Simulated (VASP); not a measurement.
Wanted: the native input for a VASP 6.6.1 run.

| Item | Value |
| --- | --- |
| Task | single point |
| Functional | PBE |
| Potentials or basis | VASP PAW PBE potentials, release 64 (Cd, In_d, S, O) |
| Cutoff | 520 eV |
| k mesh | 4 × 4 × 4 |
| Occupations | gaussian, width 0.1 eV |
| Spin | no spin polarisation |
| Dipole correction | no |
| Further INCAR settings | ALGO = Normal; EDIFF = 1e-06; NBANDS = 44 |

The structure of CdInS3O4 lies in POSCAR:

```
CdInS3O4
1.0
    5.6880628435      0.0000000000      0.0000000000
   -0.6563018734      5.6671259587      0.0000000000
   -0.1822625817     -0.0523531012      5.9177482833
Cd In S O
1 1 3 4
Direct
    0.9670343531      0.0953948212      0.9954909636
    0.5053518687      0.5088401074      0.5086153132
    0.4150744407      0.9820420395      0.1388661393
    0.9807726682      0.0647058011      0.5063328764
    0.1021758323      0.5830545388      0.8988719282
    0.7972368453      0.1535615442      0.3149363939
    0.1905168956      0.7168882948      0.1300993878
    0.1827034040      0.1997697260      0.6628123250
    0.8591336921      0.6957431270      0.8439746727
```

These files were run (other wordings do the same):

INCAR

```
SYSTEM = CdInS3O4
  PREC = Accurate
  ENCUT = 520
  EDIFF = 1E-6
  ISMEAR = 0
  SIGMA = 0.1
  LREAL = .False.
  LASPH = .True.
  NELM = 100
  ALGO = Normal
  ISIF = 2
  LWAVE = .False.
  LCHARG = .False.
  GGA = PE
  NBANDS = 44
```

KPOINTS

```
regular mesh
0
Gamma
  4 4 4
  0 0 0
```

Potentials or basis: VASP PAW PBE potentials, release 64 (Cd, In_d, S, O).

The run is started by

```bash
$ cat potpaw_PBE.64/Cd/POTCAR potpaw_PBE.64/In_d/POTCAR potpaw_PBE.64/S/POTCAR potpaw_PBE.64/O/POTCAR > POTCAR
$ mpirun -np 1 vasp_std > vasp.out
```

It gave:

```json
{
 "Pressure": "0.3 GPa",
 "Largest force": "2.507 eV/Å",
 "Band gap on the k mesh": "zero (an odd number of electrons rules out a gap without spin polarisation)"
}
```

Caveat: the stress differs along the axes, from -3 to 3 GPa; spin-orbit coupling is left out, which moves the levels of the heavy elements; an odd number of electrons without spin polarisation forces a metal; a magnetic or distorted state may lie lower.

Wall time 8.3 min on 1 thread of Intel(R) Xeon(R) 6975P-C (Granite Rapids), on a shared host, peak memory 0.44 GiB.
